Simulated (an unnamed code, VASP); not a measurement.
One calculation of As, two programs

```
As
1.0
     3.57162    0.00000    0.00000
    -1.78581    3.09312    0.00000
     0.00000    0.00000   20.29512
As
4
Cartesian
  0.0000 2.0621 4.5000
  1.7858 1.0310 5.8976
  1.1905 2.0621 9.1676
  -0.5953 3.0931 10.5651
```

Alike in both runs: task single point; functional PBE; dispersion D3(BJ); k mesh 9 × 9 × 1; occupations gaussian, width 0.05 eV; no spin polarisation.

|  | VASP | unnamed code |
| --- | --- | --- |
| version | VASP 6.6.1 | unnamed code |
| potentials or method | VASP PAW PBE potentials, release 64 (As_d) | scalar-relativistic, plane waves, PAW |
| plane-wave cutoff (eV) | 400 | 420 |
| valence electrons in the cell | 60 | 60 |

|  | VASP | unnamed code | unnamed code less VASP |
| --- | --- | --- | --- |
| gap on the k mesh at the Fermi level (eV) | 0.90 | 0.91 | +0.010 |
| least direct gap on the mesh (eV) | 1.46 | 1.48 | +0.011 |
| rms of the force components (eV/Å) | 0.037 | 0.040 | +0.0025 |

Atom by atom the forces differ by 0.014 eV/Å (rms over components).

Cost of the runs:

- unnamed code: 39 s of wall time on 1 thread of an Arm Neoverse V1, started by `dft run input.yaml --threads 1 --pin off --max-ram 3072MiB --backend cpu --events-out ev --progress --plain --runs-dir out`.

Each run was timed once on a host shared with other jobs, which can slow it. A time includes anything else that the run computed. The unnamed code was a development build.
